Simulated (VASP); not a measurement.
Write the native input for VASP 6.6.1 that does the following.

```
Task                   : single point
Functional             : LDA
Potentials or basis    : VASP PAW LDA potentials, release 64 (Al, Si)
Cutoff                 : 400 eV
k mesh                 : 9 × 9 × 1
Occupations            : methfessel-paxton, width 0.1 eV
Spin                   : no spin polarisation
Dipole correction      : yes
Further INCAR settings : ALGO = Normal; EDIFF = 1e-06; NBANDS = 46; NELMDL = -8
```

The structure of Al19Si lies in POSCAR:

```
Al19Si
1.0
    5.6336041024      0.0000000286      0.0000000000
   -2.8168020759      4.8788442532      0.0000000000
    0.0000000000      0.0000000000     21.1996445785
Al Si
19 1
Direct
    0.0000000000      0.0000000000      0.2811102129
    0.0002568618      0.5001284309      0.2817109535
    0.4998715691      0.9997431382      0.2817109535
    0.4998715691      0.5001284309      0.2817109535
    0.3324751487      0.1662375744      0.3918298071
    0.3333333333      0.6666666667      0.3910876528
    0.8337624256      0.1662375744      0.3918298071
    0.8337624256      0.6675248513      0.3918298071
    0.6666666667      0.3333333333      0.4999466090
    0.6652040146      0.8326020073      0.5008564498
    0.1673979927      0.3347959854      0.5008564498
    0.1673979927      0.8326020073      0.5008564498
   -0.0007736861      0.4996131569      0.6094766393
    0.0000000000      0.0000000000      0.6082400432
    0.5003868431      0.4996131569      0.6094766393
    0.5003868431      0.0007736861      0.6094766393
    0.3326428379      0.1663214190      0.7190323516
    0.8336785810      0.6673571621      0.7190323516
    0.8336785810      0.1663214190      0.7190323516
    0.3333333333      0.6666666667      0.7108781809
```

These files were run (other wordings do the same):

INCAR

```
  PREC = Accurate
  ENCUT = 400
  EDIFF = 1E-6
  ISMEAR = 1
  SIGMA = 0.1
  LREAL = F
  LASPH = T
  NELM = 120
  ALGO = Normal
  ISIF = 2
  LWAVE = F
  LCHARG = T
  LDIPOL = T
  IDIPOL = 3
  DIPOL = 0.5 0.5 0.500
  GGA = CA
  LELF = T
  LVHAR = T
  LVACPOTAV = T
  NBANDS = 46
  GGA_COMPAT = F
  NELMDL = -8
```

KPOINTS

```
regular mesh
0
Gamma
  9 9 1
```

Potentials or basis: VASP PAW LDA potentials, release 64 (Al, Si).

Launch:

```console
$ cat potpaw_LDA.64/Al/POTCAR potpaw_LDA.64/Si/POTCAR > POTCAR
$ mpirun -np 1 vasp_std > vasp.out
```

Results of the run:

| Item | Value |
| --- | --- |
| Largest force | 0.006 eV/Å |
| Band gap on the k mesh | zero (an odd number of electrons rules out a gap without spin polarisation) |

Wall time 7.1 min on 1 thread of Intel(R) Xeon(R) Processor (Emerald Rapids) (shared host), peak memory 0.46 GiB.
